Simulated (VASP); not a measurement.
MnSe:

```
Mn Se
1.0
     0.00000    2.72400    2.72400
     2.72400    0.00000    2.72400
     2.72400    2.72400    0.00000
Mn Se
1 1
Direct
  0.00000 0.00000 0.00000
  0.50000 0.50000 0.50000
```

Base run:

* Program: VASP 6.6.1
* Functional: LDA
* Potentials or basis: VASP PAW LDA potentials, release 64 (Mn_pv, Se)
* Cutoff: 500 eV
* k mesh: 6 × 6 × 6
* Occupations: gaussian, width 0.05 eV
* Spin: collinear spin, ferromagnetic start
* Starting moments: [4.63, 0.03] μB
* Hubbard terms: Mn d U = 8.0 eV

Its results: pressure 0.2 GPa; site moments Mn +4.68; Se +0.04 μB.

The run is repeated on the same cell with these changes: moments at the start from [4.63, 0.03] to [1.25, 0.0]; fixed moment from none to 1.25 μB. What comes out?

Pressure -3.6 GPa; site moments Mn +1.16; Se -0.02 μB.

Caveats: a cell with one magnetic atom can't hold antiferromagnetic order, which such compounds often take; the cell stands under tension (at least some runs); the total moment is fixed, so each spin has its own Fermi level and the state may be an excited one (at least some runs).

Time and hardware: of two timed runs behind this (LDA+U single point; inputs of 2 atoms), the shorter took 36 s of wall time and the longer 64 s, on one MPI rank of Intel Xeon (Emerald Rapids). Launch command: `mpirun -np 1 vasp_std > vasp.out`. The hosts were shared, so the times are rough.
